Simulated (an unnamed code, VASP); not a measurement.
**Rb3Fe: VASP beside the unnamed code**

The input INCAR:

```
SYSTEM = Rb3Fe
  PREC = Accurate
  ENCUT = 520
  EDIFF = 1E-6
  ISMEAR = 0
  SIGMA = 0.1
  LREAL = .FALSE.
  LASPH = .TRUE.
  NELM = 150
  ALGO = Fast
  ISIF = 2
  LWAVE = .FALSE.
  LCHARG = .FALSE.
  ISPIN = 2
  MAGMOM = 0 0 0 0 0 0 4 4
  LORBIT = 11
  LMAXMIX = 4
  GGA = PE
  NBANDS = 49
```

KPOINTS

```
regular mesh
0
G
  3 3 4
  0 0 0
```

POSCAR

```
Rb3Fe
1.0
    7.3130317104      0.0000000000      0.0000000000
   -3.6565158552      6.3332712399      0.0000000000
    0.0000000000      0.0000000000      5.8698362922
Rb Fe
6 2
Direct
    0.8330000000      0.6660000000      0.2500000000
    0.1670000000      0.8330000000      0.7500000000
    0.3340000000      0.1670000000      0.2500000000
    0.1670000000      0.3340000000      0.7500000000
    0.8330000000      0.1670000000      0.2500000000
    0.6660000000      0.8330000000      0.7500000000
    0.3333333333      0.6666666667      0.2500000000
    0.6666666667      0.3333333333      0.7500000000
```

Input for the unnamed code:

```yaml
crystal:
  lattice:
    - [7.3130317104, 0.0, 0.0]
    - [-3.6565158552, 6.3332712399, 0.0]
    - [0.0, 0.0, 5.8698362922]
  atoms:
    - { symbol: Rb, position: [0.833, 0.666, 0.25] }
    - { symbol: Rb, position: [0.167, 0.833, 0.75] }
    - { symbol: Rb, position: [0.334, 0.167, 0.25] }
    - { symbol: Rb, position: [0.167, 0.334, 0.75] }
    - { symbol: Rb, position: [0.833, 0.167, 0.25] }
    - { symbol: Rb, position: [0.666, 0.833, 0.75] }
    - { symbol: Fe, position: [0.3333333333, 0.6666666667, 0.25], spin: 4.0 }
    - { symbol: Fe, position: [0.6666666667, 0.3333333333, 0.75], spin: 4.0 }
basis:
  ecutwfc: 420
kpoints:
  mp_grid: { grid: [3, 3, 4] }
hamiltonian:
  xc: pbe
scf:
  occupations: { method: gaussian, width: 0.1 }
  lower_state_search: "off"
output:
  forces: true
  stress: true
  eigenvalues: true
  populations: true
magnetization:
  spin_polarized: true
```

Alike in both runs: task single point; functional PBE; k mesh 3 × 3 × 4; occupations gaussian, width 0.1 eV; collinear spin.

```csv
,VASP,unnamed code
version,VASP 6.6.1,unnamed code
potentials or method,"VASP PAW PBE potentials, release 64 (Rb_sv, Fe)","scalar-relativistic, plane waves, PAW"
plane-wave cutoff (eV),520,420
valence electrons in the cell,70,86
```

```tsv
	VASP	unnamed code	unnamed code less VASP
gap on the k mesh at the Fermi level (eV)	none	none	-
pressure (GPa)	6.0	6.0	-0.01
traceless stress, the component that is largest in VASP (GPa)	0.48	0.49	+0.012
rms of the force components (eV/Å)	0.281	0.279	-0.0021
net moment per atom (μB)	0.63	0.64	+0.011
size of the moment on the site where the two differ most (μB)	2.88	3.02	+0.132
```

Site moments also hang on the region over which each program counts them. Atom by atom the forces differ by 0.002 eV/Å (rms over components). A gap of «none» marks a metal or a gap that the smearing closes. VASP's potentials hold 70 valence electrons a cell and the unnamed code's 86, so a difference there can come from the potentials and not from the codes.

How long it took:

|  | VASP | unnamed code |
| --- | --- | --- |
| wall time | not given | 29 s |
| run on | 1 core | 1 thread |
| processor | AMD EPYC 7571 | Arm Neoverse V2 |
| launch command | `mpirun -np 1 vasp_std > vasp.out` | `dft run input.yaml --threads 1 --pin off --max-ram 2560MiB --backend cpu --events-out ev --progress --plain --runs-dir out` |

Each run was timed once on a host shared with other jobs, which can slow it. A run may also have computed things that aren't shown. The unnamed code was a development build. These times show the scale of the cost.
